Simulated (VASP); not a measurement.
Runs of VASP 6.6.1 on CsPbCl3. The structure is that of space group Pm-3m (No. 221), or close to it. The cells are those of the table. 

```tsv
task	cell	cutoff (eV)	gap on the mesh (eV)	pressure (GPa)
relaxation of cell and atoms	relaxed to -2 GPa from a = 5.605 Å, 5 atoms	600	2.55	-2.0
single point	a = 5.445 Å, 5 atoms	520	1.50	5.0
single point	a = 5.598 Å, 5 atoms	520	1.92	1.9
relaxation of cell and atoms	relaxed to 5 GPa from a = 5.605 Å, 5 atoms	600	1.50	5.0
single point	a = 5.740 Å, 5 atoms	520	2.22	0.0
relaxation of cell and atoms	relaxed to 10 GPa from a = 5.605 Å, 5 atoms	600	0.91	10.0
relaxation of cell and atoms	relaxed to 2 GPa from a = 5.605 Å, 5 atoms	600	1.91	2.0
relaxation of cell and atoms	relaxed from a = 5.605 Å, 5 atoms	600	2.22	0.0
single point	a = 5.277 Å, 5 atoms	520	0.91	(a)
single point	a = 5.976 Å, 5 atoms	520	(b)	-2.0
```

Alike in all rows: level PBE; potentials or basis VASP PAW PBE potentials, release 64 (Cs_sv, Pb_d, Cl); no spin polarisation; k mesh 4 × 4 × 4; smearing gaussian 0.01 eV.

**Question.** Estimate the missing entries.

**Answer.** (a) 9.9; (b) 2.56.

Caveats: spin-orbit coupling is left out, which moves the levels of the heavy elements; the cell is relaxed towards a set pressure, so the run minimises the enthalpy, not the energy (at least some runs); the cell stands under pressure (at least some runs).

A k mesh can miss the band edges, and the runs leave out spin-orbit coupling on Cs, Pb.

Wall times with 5 atoms in the input: PBE single point (5 runs), 40 to 60 s each; PBE cell relaxation (5 runs), 1.7 to 3.5 min each. They ran on one MPI rank of Intel Xeon Platinum 8488C (Sapphire Rapids). Launch command: `mpirun -np 1 vasp_std > vasp.out`. The times give a sense of scale, and aren't a controlled comparison. The hosts were shared with other jobs.
